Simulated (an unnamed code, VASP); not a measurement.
**One calculation of MnO2, two programs**

```xyz
6
Lattice="4.4004 0.0000 0.0000 0.0000 4.4004 0.0000 0.0000 0.0000 2.8671" Properties=species:S:1:pos:R:3 pbc="T T T"
Mn    2.2002    2.2002    1.4335
Mn    0.0000    0.0000    0.0000
O     3.5420    0.8585    1.4335
O     3.0587    3.0587    0.0000
O     0.8585    3.5420    1.4335
O     1.3418    1.3418    0.0000
```

Alike in both runs: task relaxation of cell and atoms; functional PBEsol; k mesh 6 × 6 × 9; occupations fermi-dirac, width 0.05 eV; collinear spin; Hubbard terms Mn d U = 5.0 eV.

```csv
,VASP,unnamed code
version,VASP 6.6.1,unnamed code
potentials or method,"VASP PAW PBE potentials, release 64 (Mn_pv, O)",unnamed-code PAW
plane-wave cutoff (eV),600,420
valence electrons in the cell,50,54
```

|  | VASP | unnamed code | unnamed code less VASP |
| --- | --- | --- | --- |
| gap on the k mesh at the Fermi level, each at its own relaxed structure (eV) | none | none | - |
| net moment per atom (μB) | 1.01 | 1.01 | -0.005 |
| size of the moment on the site where the two differ most (μB) | 3.22 | 2.88 | -0.342 |
| relaxed volume (Å³/atom) | 9.49 | 9.53 | +0.030 |
| relaxed length of the cell vector where the two differ most in proportion (Å) | 2.925 | 2.937 | +0.0115 |

VASP's potentials were made for PBE, not for PBEsol. Site moments also hang on the region over which each program counts them. The programs project onto different local orbitals, so the same U acts differently, and such runs can settle in different states. A gap of «none» marks a metal or a gap that the smearing closes. VASP's potentials hold 50 valence electrons a cell and the unnamed code's 54, so a difference there can come from the potentials and not from the codes.

Noted on the unnamed code's run: the magnetic or orbital state may not be the lowest; the plane-wave basis is chosen anew once the cell has moved, so the energies of steps on either side of that aren't comparable.

Cost of the runs:

- unnamed code: 110 s of wall time on 2 threads of an AMD EPYC (Zen 3), started by `dft run input.yaml --threads 2 --pin off --max-ram 5632MiB --backend cpu --events-out ev --progress --plain --runs-dir out`.

Each time is that of a single run on a shared host, so it is rough. The unnamed code's time covers its whole relaxation, of 8 steps. The unnamed code was a development build. These times show the scale of the cost.
